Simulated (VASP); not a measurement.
# Cd (P6_3/mmc) in VASP: relaxation of volume and atoms at fixed shape with r2SCAN

Aim: the relaxation of volume and atoms at fixed shape of Cd with r2SCAN.

All numbers are computed with VASP 6.6.1; they aren't measurements. Logs are shortened: lines on timing, memory, paths and dates and some standing lists are left out, and cuts for length are marked.

## (1) The cell of the first run

Symmetry: P6_3/mmc, No. 194, hexagonal system. The conventional cell has a = 2.979 Å, b = 2.979 Å, c = 5.618 Å, α = 90.00°, β = 90.00°, γ = 120.00°. Within 3.9 Å of Cd (site symmetry -6m2) lie 12 Cd at 2.98 to 3.29 Å.

## (2) Relaxation of volume and atoms at fixed shape, r2SCAN

Contents of POSCAR:

```
Cd
1.0
    2.9788700000      0.0000000000      0.0000000000
   -1.4894350000      2.5797770900      0.0000000000
    0.0000000000      0.0000000000      5.6176500000
Cd
2
Direct
    0.3333333333      0.6666666667      0.2500000000
    0.6666666667      0.3333333333      0.7500000000
```

Contents of INCAR.step1:

```
  ALGO = Normal
  EDIFF = 1E-4
  ENCUT = 600
  GGA = PE
  ISMEAR = 1
  LASPH = True
  LCHARG = False
  LREAL = False
  LWAVE = True
  NELM = 100
  PREC = Accurate
  SIGMA = 0.1
```

Contents of INCAR.step2:

```
  ALGO = Normal
  EDIFF = 1E-6
  EDIFFG = -0.03
  ENCUT = 600
  IBRION = 2
  ISIF = 8
  ISMEAR = 1
  ISTART = 1
  LASPH = True
  LCHARG = False
  LMIXTAU = True
  LREAL = False
  LWAVE = False
  METAGGA = R2SCAN
  NELM = 100
  NSW = 80
  PREC = Accurate
  SIGMA = 0.1
```

Contents of KPOINTS:

```
k-points
0
Gamma
  16 16 7
```

Potentials or basis: VASP PAW PBE potentials, release 64 (Cd).

Command:

```
$ cat potpaw_PBE.64/Cd/POTCAR > POTCAR
$ cp INCAR.step1 INCAR
$ mpirun -np 1 vasp_std > vasp.out
$ cp INCAR.step2 INCAR
$ mpirun -np 1 vasp_std > vasp.out
```

OUTCAR:

```text
EDIFF = 1E-6
   EDIFFG = -0.03
   ENCUT = 600
   IBRION = 2
   ISIF = 8
   ISMEAR = 1
   ISTART = 1
   LASPH = True
   LREAL = False
   METAGGA = R2SCAN
   NELM = 100
   NSW = 80
   PREC = Accurate

 ion  position               nearest neighbor table
   1  0.333  0.667  0.250-   2 3.29   2 3.29   2 3.29   2 3.29   2 3.29   2 3.29
   2  0.667  0.333  0.750-   1 3.29   1 3.29   1 3.29   1 3.29   1 3.29   1 3.29

  LATTYP: Found a hexagonal cell.
 ALAT       =     2.9788700000
 C/A-ratio  =     1.8858325472

  Lattice vectors:

 A1 = (   2.9788700000,   0.0000000000,   0.0000000000)
 A2 = (  -1.4894350000,   2.5797770900,   0.0000000000)
 A3 = (   0.0000000000,   0.0000000000,   5.6176500000)

Analysis of symmetry for initial positions (statically):
=====================================================================
 Subroutine PRICEL returns:
 Original cell was already a primitive cell.

 Routine SETGRP: Setting up the symmetry group for a
 hexagonal supercell.

 Subroutine GETGRP returns: Found 24 space group operations
 (whereof 12 operations were pure point group operations)
 out of a pool of 24 trial point group operations.

The static configuration has the point symmetry D_3d.
 The point group associated with its full space group is D_6h.

Analysis of symmetry for dynamics (positions and initial velocities):
=====================================================================
 Subroutine PRICEL returns:
 Original cell was already a primitive cell.

 Routine SETGRP: Setting up the symmetry group for a
 hexagonal supercell.

 Subroutine GETGRP returns: Found 24 space group operations
 (whereof 12 operations were pure point group operations)
 out of a pool of 24 trial point group operations.

The dynamic configuration has the point symmetry D_3d.
 The point group associated with its full space group is D_6h.

 Subroutine INISYM returns: Found 24 space group operations
 (whereof 12 operations are pure point group operations),
 and found     1 'primitive' translations

----------------------------------------------------------------------------------------

                                     Primitive cell

  volume of cell :      43.1706
[... 147 lines left out ...]
  Total        0.1997860      0.1997860      0.2192468      0.0000000      0.0000000      0.0000000
  in kB        7.4145913      7.4145913      8.1368333      0.0000000      0.0000000      0.0000000
  external PRESSURE =       7.6553386 kB  Pullay stress =       0.0000000 kB

 VOLUME and BASIS-vectors are now :
 -----------------------------------------------------------------------------
  energy-cutoff  :      600.00
  volume of cell :       43.17
      direct lattice vectors                 reciprocal lattice vectors
     2.978870000  0.000000000  0.000000000     0.335697765  0.193815195  0.000000000
    -1.489435000  2.579777090  0.000000000     0.000000000  0.387630390  0.000000000
     0.000000000  0.000000000  5.617650000     0.000000000  0.000000000  0.178010378

 POSITION                                       TOTAL-FORCE (eV/Angst)
 -----------------------------------------------------------------------------------
     -0.00000      1.71985      1.40441        -0.000000      0.000000      0.000000
      1.48944      0.85993      4.21324         0.000000     -0.000000      0.000000
 -----------------------------------------------------------------------------------
    total drift:                                0.000000     -0.000000      0.000000

  FREE ENERGIE OF THE ION-ELECTRON SYSTEM (eV)
  ---------------------------------------------------
  free  energy   TOTEN  =       -40.1951485419 eV

  energy  without entropy=      -40.1946363233  energy(sigma->0) =      -40.19497780

--------------------------------------- Ionic step        2  -------------------------------------------

 number of electron      23.9999994 magnetization

 Free energy of the ion-electron system (eV)
  ---------------------------------------------------
  ext. energy  EPLUGINS =         0.00000000
  ---------------------------------------------------
  free energy    TOTEN  =       -40.19636846 eV

  energy without entropy =      -40.19586049  energy(sigma->0) =      -40.19619914

 E-fermi :   2.8712     XC(G=0): -11.7205

 val. band max:        2.8236676374   @ k =   0.3750   0.2500   0.4286
 cond. band min:       2.8716364188   @ k =   0.3750   0.0625   0.0000
 fundamental gap:      0.0479687814
 Fermi energy:         2.8712298853

 k-point     1 :       0.0000    0.0000    0.0000
  band No.  band energies     occupation
      1      -7.4798      2.00000
      2      -7.2079      2.00000
      3      -6.8245      2.00000
      4      -6.8245      2.00000
      5      -6.7739      2.00000
      6      -6.7739      2.00000
[... 433 lines left out ...]
      3      -7.0377      2.00000
      4      -6.7794      2.00000
      5      -6.7117      2.00000
      6      -6.5342      2.00000
[... 8 lines left out ...]
     15       7.8395      0.00000
     16      11.0411      0.00000

 [... further k-points ...]

------------------------ aborting loop because EDIFF is reached ----------------------------------------

  FORCE on cell =-STRESS in cart. coord.  units (eV):
  Direction    XX          YY          ZZ          XY          YZ          ZX
  --------------------------------------------------------------------------------------
  -------------------------------------------------------------------------------------
  Total       -0.0761772     -0.0761772      0.0437192      0.0000000     -0.0000000      0.0000000
  in kB       -2.7853569     -2.7853569      1.5985543      0.0000000     -0.0000000      0.0000000
  external PRESSURE =      -1.3240531 kB  Pullay stress =       0.0000000 kB

 VOLUME and BASIS-vectors are now :
 -----------------------------------------------------------------------------
  energy-cutoff  :      600.00
  volume of cell :       43.82
      direct lattice vectors                 reciprocal lattice vectors
     2.993691596  0.000000000  0.000000000     0.334035744  0.192855627  0.000000000
    -1.496845798  2.592612969  0.000000000     0.000000000  0.385711254  0.000000000
     0.000000000  0.000000000  5.645601049     0.000000000  0.000000000  0.177129059

 POSITION                                       TOTAL-FORCE (eV/Angst)
 -----------------------------------------------------------------------------------
     -0.00000      1.72841      1.41140         0.000000     -0.000000      0.000000
      1.49685      0.86420      4.23420        -0.000000      0.000000      0.000000
 -----------------------------------------------------------------------------------
    total drift:                                0.000000     -0.000000      0.000000

  FREE ENERGIE OF THE ION-ELECTRON SYSTEM (eV)
  ---------------------------------------------------
  free  energy   TOTEN  =       -40.1963684634 eV

  energy  without entropy=      -40.1958604899  energy(sigma->0) =      -40.19619914

 reached required accuracy - stopping structural energy minimisation
```

OUTCAR.step1:

```text
EDIFF = 1E-4
   ENCUT = 600
   GGA = PE
   ISMEAR = 1
   LASPH = True
[... 680 lines left out ...]
 -----------------------------------------------------------------------------------
     -0.00000      1.71985      1.40441        -0.000000     -0.000000      0.000000
      1.48944      0.85993      4.21324         0.000000      0.000000      0.000000
 -----------------------------------------------------------------------------------
    total drift:                                0.000000     -0.000000      0.000000

  FREE ENERGIE OF THE ION-ELECTRON SYSTEM (eV)
  ---------------------------------------------------
  free  energy   TOTEN  =        -1.4684215352 eV

  energy  without entropy=       -1.4681985220  energy(sigma->0) =       -1.46834720
```

OSZICAR.step1:

```text
N       E                     dE             d eps       ncg     rms          rms(c)
DAV:   1     0.181857707227E+03    0.18186E+03   -0.14524E+04  3840   0.169E+03
DAV:   2     0.209882967642E+01   -0.17976E+03   -0.17539E+03  3912   0.393E+02
DAV:   3    -0.156712792583E+01   -0.36660E+01   -0.36623E+01  4824   0.669E+01
DAV:   4    -0.157152614743E+01   -0.43982E-02   -0.43981E-02  4448   0.204E+00
DAV:   5    -0.157153751191E+01   -0.11364E-04   -0.11364E-04  3960   0.990E-02    0.451E+00
DAV:   6    -0.147264740053E+01    0.98890E-01   -0.29190E-01  4112   0.709E+00    0.358E+00
DAV:   7    -0.146807884726E+01    0.45686E-02   -0.32406E-02  4376   0.190E+00    0.167E+00
DAV:   8    -0.146838256824E+01   -0.30372E-03   -0.35723E-03  4240   0.866E-01    0.934E-02
DAV:   9    -0.146842153518E+01   -0.38967E-04   -0.23095E-05  2744   0.591E-02
   1 F= -.14684215E+01 E0= -.14683472E+01  d E =-.223013E-03
```

It took 8.6 min on 1 thread of AMD EPYC 7R13, shared host; peak memory 0.24 GiB.

Results:

```
Free energy                           : -40.1964 eV
Relaxed volume                        : 21.91 Å³/atom
Relaxed cell                          : a = 2.994 Å, b = 2.994 Å, c = 5.646 Å, α = 90.00°, β = 90.00°, γ = 120.00°
Space group after relaxing (to 0.1 Å) : P6_3/mmc (No. 194)
Energy gained by relaxing             : 0.6 meV/atom
Ionic steps                           : 2
Pressure after relaxing               : -0.1 GPa
Band gap on the k mesh                : zero (bands 12 and 13 overlap by 3.96 eV)
```

Step by step:
```tsv
step	energy change (eV)	largest force (eV/Å)	pressure (GPa)	volume (Å³)
1	0.0000	0.0000	0.77	43.17
2	-0.0012	0.0000	-0.13	43.82
```

Final structure:
```yaml
crystal:
  lattice:
    - [2.99369, 0.00000, 0.00000]
    - [-1.49685, 2.59261, 0.00000]
    - [0.00000, 0.00000, 5.64560]
  atoms:
    - { symbol: Cd, position: [0.33333, 0.66667, 0.25000] }
    - { symbol: Cd, position: [0.66667, 0.33333, 0.75000] }
```

Caveat: the PAW data sets were made with another functional, which shifts forces and pressure a little.

The gap in the log of VASP goes by the Fermi energy; the results here count the filled bands.